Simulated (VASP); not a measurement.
# SrTiO3 (Pm-3m) in VASP: single point with PBE

Aim: the single point of SrTiO3 with PBE.

All numbers are computed with VASP 6.6.1; they aren't measurements. Logs are shortened: lines on timing, memory, paths and dates and some standing lists are left out, and cuts for length are marked.

## Step 1: The cell of the first run

The structure is cubic, space group Pm-3m (No. 221). The conventional cell has a = 4.006 Å, b = 4.006 Å, c = 4.006 Å, α = 90.00°, β = 90.00°, γ = 90.00°. Sr (site symmetry m-3m) has 12 O at 2.83 Å and 8 Ti at 3.47 Å within 3.7 Å. Within 2.7 Å of Ti (site symmetry m-3m) lie 6 O at 2.00 Å. O (site symmetry 4/mmm) has 2 Ti at 2.00 Å within 2.7 Å.

## Step 2: Single point, PBE (12.86 Å³/atom)

File INCAR:

```
ALGO = Normal
EDIFF = 1E-6
ENCUT = 600
GGA = PE
GGA_COMPAT = False
ISIF = 2
ISMEAR = 0
LASPH = True
LCHARG = True
LELF = True
LREAL = False
LVHAR = True
LWAVE = False
NBANDS = 28
NELM = 120
PREC = Accurate
SIGMA = 0.02
```

File KPOINTS:

```
k-points
0
Gamma
  8 8 8
```

File POSCAR:

```
SrTiO3
1.0
    4.0064000000      0.0000000000      0.0000000000
    0.0000000000      4.0064000000      0.0000000000
    0.0000000000      0.0000000000      4.0064000000
Sr Ti O
1 1 3
Direct
    0.0000000000      0.0000000000      0.0000000000
    0.5000000000      0.5000000000      0.5000000000
    0.5000000000      0.5000000000      0.0000000000
    0.5000000000      0.0000000000      0.5000000000
    0.0000000000      0.5000000000      0.5000000000
```

Potentials or basis: VASP PAW PBE potentials, release 64 (Sr_sv, Ti_sv, O).

Command:

```bash
$ cat potpaw_PBE.64/Sr_sv/POTCAR potpaw_PBE.64/Ti_sv/POTCAR potpaw_PBE.64/O/POTCAR > POTCAR
$ mpirun -np 1 vasp_std > vasp.out
```

OUTCAR:

```text
EDIFF = 1E-6
   ENCUT = 600
   GGA = PE
   ISIF = 2
   ISMEAR = 0
   LASPH = True
   LREAL = False
   NELM = 120
   PREC = Accurate

 ion  position               nearest neighbor table
   1  0.000  0.000  0.000-   3 2.83   4 2.83   5 2.83   4 2.83   5 2.83   3 2.83   5 2.83   5 2.83
                             3 2.83   4 2.83   4 2.83   3 2.83   2 3.47   2 3.47   2 3.47   2 3.47
   2  0.500  0.500  0.500-   3 2.00   4 2.00   5 2.00   3 2.00   4 2.00   5 2.00   1 3.47   1 3.47
                             1 3.47   1 3.47   1 3.47   1 3.47   1 3.47   1 3.47
   3  0.500  0.500  0.000-   2 2.00   2 2.00   1 2.83   1 2.83   1 2.83   1 2.83
   4  0.500  0.000  0.500-   2 2.00   2 2.00   1 2.83   1 2.83   1 2.83   1 2.83
   5  0.000  0.500  0.500-   2 2.00   2 2.00   1 2.83   1 2.83   1 2.83   1 2.83

  LATTYP: Found a simple cubic cell.
 ALAT       =     4.0064000000

  Lattice vectors:

 A1 = (   4.0064000000,   0.0000000000,   0.0000000000)
 A2 = (   0.0000000000,   4.0064000000,   0.0000000000)
 A3 = (   0.0000000000,   0.0000000000,   4.0064000000)

Analysis of symmetry for initial positions (statically):
=====================================================================
 Subroutine PRICEL returns:
 Original cell was already a primitive cell.

 Routine SETGRP: Setting up the symmetry group for a
 simple cubic supercell.

 Subroutine GETGRP returns: Found 48 space group operations
 (whereof 48 operations were pure point group operations)
 out of a pool of 48 trial point group operations.

The static configuration has the point symmetry O_h .

Analysis of symmetry for dynamics (positions and initial velocities):
=====================================================================
 Subroutine PRICEL returns:
 Original cell was already a primitive cell.

 Routine SETGRP: Setting up the symmetry group for a
 simple cubic supercell.

 Subroutine GETGRP returns: Found 48 space group operations
 (whereof 48 operations were pure point group operations)
 out of a pool of 48 trial point group operations.

The dynamic configuration has the point symmetry O_h .

 Subroutine INISYM returns: Found 48 space group operations
 (whereof 48 operations are pure point group operations),
 and found     1 'primitive' translations

----------------------------------------------------------------------------------------

                                     Primitive cell

  volume of cell :      64.3077

  direct lattice vectors                    reciprocal lattice vectors
     4.006400000  0.000000000  0.000000000     0.249600639  0.000000000  0.000000000
     0.000000000  4.006400000  0.000000000     0.000000000  0.249600639  0.000000000
     0.000000000  0.000000000  4.006400000     0.000000000  0.000000000  0.249600639

  length of vectors
     4.006400000  4.006400000  4.006400000     0.249600639  0.249600639  0.249600639

  position of ions in fractional coordinates (direct lattice)
     0.000000000  0.000000000  0.000000000
     0.500000000  0.500000000  0.500000000
     0.500000000  0.500000000  0.000000000
     0.500000000  0.000000000  0.500000000
     0.000000000  0.500000000  0.500000000

  ion indices of the primitive-cell ions
   primitive index   ion index
                 1           1
                 2           2
                 3           3
                 4           4
                 5           5

----------------------------------------------------------------------------------------

 KPOINTS: k-points

Automatic generation of k-mesh.
 Grid dimensions read from file:
 generate k-points for:    8    8    8

 Generating k-lattice:

  Cartesian coordinates                     Fractional coordinates (reciprocal lattice)
     0.031200080  0.000000000  0.000000000     0.125000000  0.000000000  0.000000000
     0.000000000  0.031200080  0.000000000     0.000000000  0.125000000  0.000000000
     0.000000000  0.000000000  0.031200080     0.000000000  0.000000000  0.125000000

  Length of vectors
     0.031200080  0.031200080  0.031200080

  Shift w.r.t. Gamma in fractional coordinates (k-lattice)
     0.000000000  0.000000000  0.000000000

 Subroutine IBZKPT returns following result:
 ===========================================

 Found     35 irreducible k-points:

 Following reciprocal coordinates:
            Coordinates               Weight
  0.000000  0.000000  0.000000      1.000000
  0.125000  0.000000  0.000000      6.000000
  0.250000  0.000000  0.000000      6.000000
  0.375000  0.000000  0.000000      6.000000
  0.500000  0.000000  0.000000      3.000000
  0.125000  0.125000  0.000000     12.000000
[... 16 lines left out ...]
  0.375000  0.375000  0.125000     24.000000
  0.500000  0.375000  0.125000     24.000000
 [... further k-points ...]
   k-points           NKPTS =     35   k-points in BZ     NKDIM =     35   number of bands    NBANDS=     28
   number of dos      NEDOS =    301   number of ions     NIONS =      5
   total plane-waves  NPLWV =  32768
   dimension x,y,z NGX =    32 NGY =   32 NGZ =   32
   dimension x,y,z NGXF=    64 NGYF=   64 NGZF=   64
   ions per type =               1   1   3
   NGX,Y,Z   is equivalent  to a cutoff of  13.28, 13.28, 13.28 a.u.
   NGXF,Y,Z  is equivalent  to a cutoff of  26.56, 26.56, 26.56 a.u.
 SYSTEM =  unknown system
   PREC   = accura    normal or accurate (medium, high low for compatibility)
   ISTART =      0    job   : 0-new  1-cont  2-samecut
   ICHARG =      2    charge: 1-file 2-atom 10-const
   ISPIN  =      1    spin polarized calculation?
   LNONCOLLINEAR =      F non collinear calculations
   LSORBIT =      F    spin-orbit coupling
   LASPH  =      T    aspherical Exc in radial PAW
   ENCUT  =  600.0 eV  44.10 Ry    6.64 a.u.   8.00  8.00  8.00*2*pi/ulx,y,z
   NELM   =    120;   NELMIN=  2; NELMDL= -5     # of ELM steps
   EDIFF  = 0.1E-05   stopping-criterion for ELM
   LREAL  =      F    real-space projection
   EDIFFG = 0.1E-04   stopping-criterion for IOM
   NSW    =      0    number of steps for IOM
   IBRION =     -1    ionic relax: 0-MD 1-quasi-New 2-CG
   NFREE  =      0    steps in history (QN), initial steepest desc. (CG)
   ISIF   =      2    stress and relaxation
   ISYM   =      2    0-nonsym 1-usesym 2-fastsym
   POTIM  = 0.5000    time-step for ionic-motion
   TEBEG  =    0.0;   TEEND  =   0.0 temperature during run
   PSTRESS=    0.0 pullay stress
   NELECT =      40.0000    total number of electrons
   NUPDOWN=      -1.0000    fix difference up-down
   EMIN   =  10.00;   EMAX   =-10.00  energy-range for DOS
   EFERMI =   0.00;   METHOD = LEGACY
   ISMEAR =     0;   SIGMA  =   0.02  broadening in eV -4-tet -1-fermi 0-gaus
   EFERMI_NEDOS =   21; number of points for ismear=-14 and -15
   IALGO  =     38    algorithm
   IMIX   =      4    mixing-type and parameters
     AMIX     =   0.40;   BMIX     =  1.00
     AMIX_MAG =   1.60;   BMIX_MAG =  1.00
  volume/ion in A,a.u.               =      12.86        86.79
  Fermi-wavevector in a.u.,A,eV,Ry     =   1.397464  2.640823 26.570881  1.952905
  Thomas-Fermi vector in A             =   2.520717
   LORBIT       =      0    0 simple, 1 ext, 2 COOP (PROOUT), +10 PAW based schemes
   GGA     = PE    functional components
   LHFCALC =     F    Hartree Fock is set to
   AEXX    =    0.0000 exact exchange contribution
   IVDW    =     0    specifies the selected vdW correction
   LEPSILON=     F    determine dielectric tensor
   LRPA    =     F    only Hartree local field effects (RPA)
 non-spin polarized calculation
 Gauss-broadening in eV      SIGMA  =   0.02
  energy-cutoff  :      600.00
  volume of cell :       64.31
 maximum number of plane-waves:      2176
   NGX = 17   NGY = 17   NGZ = 17

 number of electron      39.9999998 magnetization

 Free energy of the ion-electron system (eV)
  ---------------------------------------------------
  ext. energy  EPLUGINS =         0.00000000
  ---------------------------------------------------
  free energy    TOTEN  =       -40.03817400 eV

  energy without entropy =      -40.03817400  energy(sigma->0) =      -40.03817400

 E-fermi :   3.6642     XC(G=0): -10.8700

 val. band max:        3.5547854958   @ k =   0.5000   0.5000   0.5000
 cond. band min:       5.2652664460   @ k =   0.0000   0.0000   0.0000
 fundamental gap:      1.7104809502
 Fermi energy:         3.6641903376

 k-point     1 :       0.0000    0.0000    0.0000
  band No.  band energies     occupation
      1     -53.2193      2.00000
      2     -29.4806      2.00000
      3     -29.4208      2.00000
      4     -29.4208      2.00000
      5     -29.4208      2.00000
      6     -13.5962      2.00000
[... 20 lines left out ...]
     27       8.8767      0.00000
     28       9.1143      0.00000

 k-point     2 :       0.1250    0.0000    0.0000
  band No.  band energies     occupation
      1     -53.2191      2.00000
      2     -29.4931      2.00000
      3     -29.4206      2.00000
      4     -29.4206      2.00000
      5     -29.4132      2.00000
      6     -13.6016      2.00000
[... 20 lines left out ...]
     27       9.1245      0.00000
     28       9.4772      0.00000

 k-point     3 :       0.2500    0.0000    0.0000
  band No.  band energies     occupation
      1     -53.2188      2.00000
      2     -29.5178      2.00000
      3     -29.4199      2.00000
      4     -29.4199      2.00000
      5     -29.4000      2.00000
      6     -13.6539      2.00000
[... 20 lines left out ...]
     27       9.7191      0.00000
     28      10.4826      0.00000

 k-point     4 :       0.3750    0.0000    0.0000
  band No.  band energies     occupation
      1     -53.2184      2.00000
      2     -29.5394      2.00000
      3     -29.4192      2.00000
      4     -29.4192      2.00000
      5     -29.3900      2.00000
      6     -13.7401      2.00000
[... 20 lines left out ...]
     27      10.3226      0.00000
     28      11.3601      0.00000

 k-point     5 :       0.5000    0.0000    0.0000
  band No.  band energies     occupation
      1     -53.2183      2.00000
      2     -29.5479      2.00000
      3     -29.4189      2.00000
      4     -29.4189      2.00000
      5     -29.3863      2.00000
      6     -13.7804      2.00000
[... 20 lines left out ...]
     27      10.5932      0.00000
     28      11.3201      0.00000

 k-point     6 :       0.1250    0.1250    0.0000
  band No.  band energies     occupation
      1     -53.2190      2.00000
      2     -29.4991      2.00000
      3     -29.4278      2.00000
      4     -29.4203      2.00000
      5     -29.4046      2.00000
      6     -13.5925      2.00000
[... 463 lines left out ...]
      5     -29.4036      2.00000
      6     -13.4340      2.00000
[... 20 lines left out ...]
     27      11.0972      0.00000
     28      11.4025      0.00000

 k-point    22 :       0.5000    0.2500    0.1250
  band No.  band energies     occupation
      1     -53.2177      2.00000
      2     -29.5156      2.00000
      3     -29.4433      2.00000
      4     -29.4252      2.00000
      5     -29.4093      2.00000
      6     -13.4332      2.00000
[... 20 lines left out ...]
     27      11.3185      0.00000
     28      11.5418      0.00000

 k-point    23 :       0.3750    0.3750    0.1250
  band No.  band energies     occupation
      1     -53.2175      2.00000
      2     -29.4950      2.00000
      3     -29.4608      2.00000
      4     -29.4264      2.00000
      5     -29.4181      2.00000
      6     -13.2406      2.00000
[... 20 lines left out ...]
     27      11.3385      0.00000
     28      11.7908      0.00000

 k-point    24 :       0.5000    0.3750    0.1250
  band No.  band energies     occupation
      1     -53.2173      2.00000
      2     -29.4896      2.00000
      3     -29.4606      2.00000
      4     -29.4302      2.00000
      5     -29.4246      2.00000
      6     -13.1606      2.00000
[... 20 lines left out ...]
     27      11.4258      0.00000
     28      11.8781      0.00000

 [... further k-points ...]

------------------------ aborting loop because EDIFF is reached ----------------------------------------

  FORCE on cell =-STRESS in cart. coord.  units (eV):
  Direction    XX          YY          ZZ          XY          YZ          ZX
  --------------------------------------------------------------------------------------
  -------------------------------------------------------------------------------------
  Total       -3.0661473     -3.0661473     -3.0661473     -0.0000000     -0.0000000      0.0000000
  in kB      -76.3907324    -76.3907324    -76.3907324     -0.0000000     -0.0000000      0.0000000
  external PRESSURE =     -76.3907324 kB  Pullay stress =       0.0000000 kB

 VOLUME and BASIS-vectors are now :
 -----------------------------------------------------------------------------
  energy-cutoff  :      600.00
  volume of cell :       64.31
      direct lattice vectors                 reciprocal lattice vectors
     4.006400000  0.000000000  0.000000000     0.249600639  0.000000000  0.000000000
     0.000000000  4.006400000  0.000000000     0.000000000  0.249600639  0.000000000
     0.000000000  0.000000000  4.006400000     0.000000000  0.000000000  0.249600639

 POSITION                                       TOTAL-FORCE (eV/Angst)
 -----------------------------------------------------------------------------------
      0.00000      0.00000      0.00000         0.000000      0.000000      0.000000
      2.00320      2.00320      2.00320         0.000000      0.000000      0.000000
      2.00320      2.00320      0.00000         0.000000      0.000000      0.000000
      2.00320      0.00000      2.00320         0.000000      0.000000      0.000000
      0.00000      2.00320      2.00320         0.000000      0.000000      0.000000
 -----------------------------------------------------------------------------------
    total drift:                                0.000000     -0.000000     -0.000000

  FREE ENERGIE OF THE ION-ELECTRON SYSTEM (eV)
  ---------------------------------------------------
  free  energy   TOTEN  =       -40.0381739994 eV

  energy  without entropy=      -40.0381739994  energy(sigma->0) =      -40.03817400
```

Run time: 56 s. Hardware: 1 thread of Intel Xeon 8481C, shared host; peak memory 0.23 GiB.

Results:

| Property | Result |
| --- | --- |
| Free energy | -40.0382 eV |
| Pressure | -7.6 GPa |
| Band gap on the k mesh | 1.71 eV (least direct gap 2.10 eV) |

Levels at points of the mesh, in eV from the valence-band top:
```tsv
k point	band 16	band 17	band 18	band 19	band 20	band 21	band 22	band 23	band 24	band 25
(0.00, 0.00, 0.00)	-1.05	-1.05	-0.39	-0.39	-0.39	1.71	1.71	1.71	3.78	3.78
(0.50, 0.00, 0.00)	-2.17	-2.17	-1.76	-0.73	-0.73	1.85	3.39	3.39	3.79	5.76
(0.50, 0.50, 0.00)	-2.58	-1.76	-1.49	-1.49	-0.08	3.40	3.40	3.82	4.64	7.52
(0.50, 0.50, 0.50)	-3.51	-3.51	0.00	0.00	0.00	3.99	3.99	3.99	6.65	6.65
```

Caveat: the cell stands under tension. A k mesh can miss the band edges.
